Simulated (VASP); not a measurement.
Wanted: the native input for a VASP 6.6.1 run.

```yaml
Task: single point
Functional: LDA
Potentials_or_basis: VASP PAW LDA potentials, release 64 (Re, Pd)
Cutoff: 600 eV
k_mesh: 5 × 5 × 5
Occupations: methfessel-paxton, width 0.05 eV
Spin: no spin polarisation
Dipole_correction: no
Further_INCAR_settings: ALGO = Normal; EDIFF = 1e-06; NBANDS = 25
```

The structure of RePd lies in POSCAR:

```
RePd
1.0
    3.8333119470      0.0000000000      0.0000000000
    0.0000000000      3.8333119470      0.0000000000
    0.0000000000      0.0000000000      3.8333119470
Re Pd
2 2
Direct
    0.0000000000      0.0000000000      0.0000000000
    0.0000000000      0.5000000000      0.5000000000
    0.5000000000      0.0000000000      0.5000000000
    0.5000000000      0.5000000000      0.0000000000
```

These files were run (other wordings do the same):

INCAR

```
PREC = Accurate
ENCUT = 600
EDIFF = 1E-6
ISMEAR = 1
SIGMA = 0.05
LREAL = F
LASPH = T
NELM = 120
ALGO = Normal
ISIF = 2
LWAVE = F
LCHARG = T
GGA = CA
LELF = T
LVHAR = T
NBANDS = 25
GGA_COMPAT = F
```

KPOINTS

```
Automatic mesh
0
Gamma
  5 5 5
```

Potentials or basis: VASP PAW LDA potentials, release 64 (Re, Pd).

The run is started by

```sh
$ cat potpaw_LDA.64/Re/POTCAR potpaw_LDA.64/Pd/POTCAR > POTCAR
$ mpirun -np 1 vasp_std > vasp.out
```

Results of the run:

* Pressure: 0.9 GPa
* Band gap on the k mesh: zero (bands 17 and 18 overlap by 2.48 eV)

Caveat: the stress differs along the axes, from -5 to 12 GPa; spin-orbit coupling is left out, which moves the levels of the heavy elements.

Run time: 28 s on 1 thread of Intel Xeon 8481C, on a shared host, peak memory 0.17 GiB.
